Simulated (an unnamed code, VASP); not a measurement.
O in VASP and in the unnamed code

INCAR

```
SYSTEM = O
  ALGO = Normal
  EDIFF = 1E-6
  ENCUT = 600
  GGA = PS
  GGA_COMPAT = .FALSE.
  ISIF = 2
  ISMEAR = 0
  LASPH = .TRUE.
  LCHARG = .TRUE.
  LELF = .TRUE.
  LREAL = .FALSE.
  LVHAR = .TRUE.
  LWAVE = .FALSE.
  NBANDS = 13
  NELM = 120
  PREC = Accurate
  SIGMA = 0.15
```

File KPOINTS:

```
k-points
0
G
  22 22 22
  0 0 0
```

Contents of POSCAR:

```
O
1.0
    0.0000000000      1.6636109657      4.7661398338
    1.6693146476      0.0000000000      4.7661398338
    1.6693146476      1.6636109657      0.0000000000
O
2
Direct
    0.0675080576      0.0675080576      0.9324919424
    0.9324919424      0.9324919424      0.0675080576
```

Input for the unnamed code:

```yaml
crystal:
  lattice:
    - [0.0, 1.6636109657, 4.7661398338]
    - [1.6693146476, 0.0, 4.7661398338]
    - [1.6693146476, 1.6636109657, 0.0]
  atoms:
    - { symbol: O, position: [0.0675080576, 0.0675080576, 0.9324919424] }
    - { symbol: O, position: [0.9324919424, 0.9324919424, 0.0675080576] }
basis:
  ecutwfc: 520.0
kpoints:
  mp_grid: { grid: [22, 22, 22] }
hamiltonian:
  xc: pbesol
scf:
  occupations: { method: gaussian, width: 0.15 }
output:
  forces: true
  stress: true
  eigenvalues: true
```

Change from the starting cell: volume 13.236 Å^3 an atom, stretch along c over the lengths across it, relative to the relaxed cell 1.0621.

Alike in both runs: task single point; functional PBEsol; k mesh 22 × 22 × 22; occupations gaussian, width 0.15 eV; no spin polarisation.

```csv
,VASP,unnamed code
version,VASP 6.6.1,unnamed code
potentials or method,"VASP PAW PBE potentials, release 64 (O)","scalar-relativistic, plane waves, PAW"
plane-wave cutoff (eV),600,520
valence electrons in the cell,12,12
```

|  | VASP | unnamed code | unnamed code less VASP |
| --- | --- | --- | --- |
| gap on the k mesh at the Fermi level (eV) | none | none | - |
| pressure (GPa) | -10.4 | -12.0 | -1.57 |
| traceless stress, the component that is largest in VASP (GPa) | -19.88 | -23.54 | -3.661 |
| rms of the force components (eV/Å) | 2.204 | 2.632 | +0.4278 |

VASP's potentials were made for PBE, not for PBEsol. Atom by atom the forces differ by 0.428 eV/Å (rms over components). A gap of «none» marks a metal or a gap that the smearing closes. The functional is the same, so the differences come from potentials, cutoffs and numerics.

Noted on VASP's run: spin is off for a triplet molecule.

Time and hardware:

- unnamed code: 23 s of wall time on 1 thread of an Arm Neoverse V2, started by `dft run input.yaml --threads 1 --pin off --max-ram 2048MiB --backend cpu --events-out ev --progress --plain --runs-dir out`.

Each time is that of a single run on a host shared with other jobs, which can slow it. A time includes anything else that the run computed. The unnamed code was a development build. These times show the scale of the cost.
